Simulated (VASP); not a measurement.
Write the native input for VASP 6.6.1 that does the following.

| Item | Value |
| --- | --- |
| Task | single point |
| Functional | PBE |
| Potentials or basis | VASP PAW PBE potentials, release 64 (Sr_sv, B, Ir) |
| Cutoff | 420 eV |
| k mesh | 3 × 3 × 3 |
| Occupations | fermi-dirac, width 0.1 eV |
| Spin | no spin polarisation |
| Dipole correction | no |
| Further INCAR settings | ALGO = Normal; EDIFF = 1e-06; NBANDS = 45 |

The structure of SrB2Ir2 lies in POSCAR:

```
SrB2Ir2
1.0
    5.8515230000      0.6959720000     -0.5377820000
   -0.0917250000      4.8115060000     -1.4977710000
   -0.4073800000      3.6512040000      4.5703880000
Sr B Ir
2 4 4
Direct
    0.9370724475      0.8465915240      0.2718011969
    0.4062247533      0.0373942928      0.0508922760
    0.2366311305      0.4844755930      0.6318792750
    0.7557540801      0.4096966832      0.2565269626
    0.7887903223      0.6440474954      0.9358227132
    0.4429363994      0.4942960496      0.3575021445
    0.1683307053      0.0841802851      0.5836235377
    0.5468322206      0.7622910578      0.5835587624
    0.1723152676      0.6071327760      0.9564325642
    0.7141528324      0.1862655003      0.6632910823
```

The input as run:

INCAR

```
PREC     = Accurate       # precision mode
ENCUT    = 420            # plane-wave cutoff, eV
EDIFF    = 1E-6           # SCF threshold, eV
ISMEAR   = -1             # smearing method
SIGMA    = 0.1            # smearing width, eV
LREAL    = False          # projectors in reciprocal space
LASPH    = True           # aspherical terms in the spheres
NELM     = 120            # most SCF steps
ALGO     = Normal         # electronic algorithm
ISIF     = 2              # what is computed and relaxed
LWAVE    = False          # write WAVECAR
LCHARG   = False          # write CHGCAR
GGA      = PE             # functional
NBANDS   = 45             # bands
GGA_COMPAT= False
```

KPOINTS

```
Automatic mesh
0
Gamma
  3 3 3
```

Potentials or basis: VASP PAW PBE potentials, release 64 (Sr_sv, B, Ir).

The run is started by

```bash
$ cat potpaw_PBE.64/Sr_sv/POTCAR potpaw_PBE.64/B/POTCAR potpaw_PBE.64/Ir/POTCAR > POTCAR
$ mpirun -np 1 vasp_std > vasp.out
```

Results of the run:

```yaml
Pressure: -6.6 GPa
Largest_force: 3.235 eV/Å
Band_gap_on_the_k_mesh: 0.03 eV (least direct gap 0.08 eV)
```

Caveat: the k points lie up to 0.45 Å⁻¹ apart; spin-orbit coupling is left out, which moves the levels of the heavy elements.

Wall time 96 s on 1 thread of Intel Xeon 8481C (shared host), peak memory 0.26 GiB.
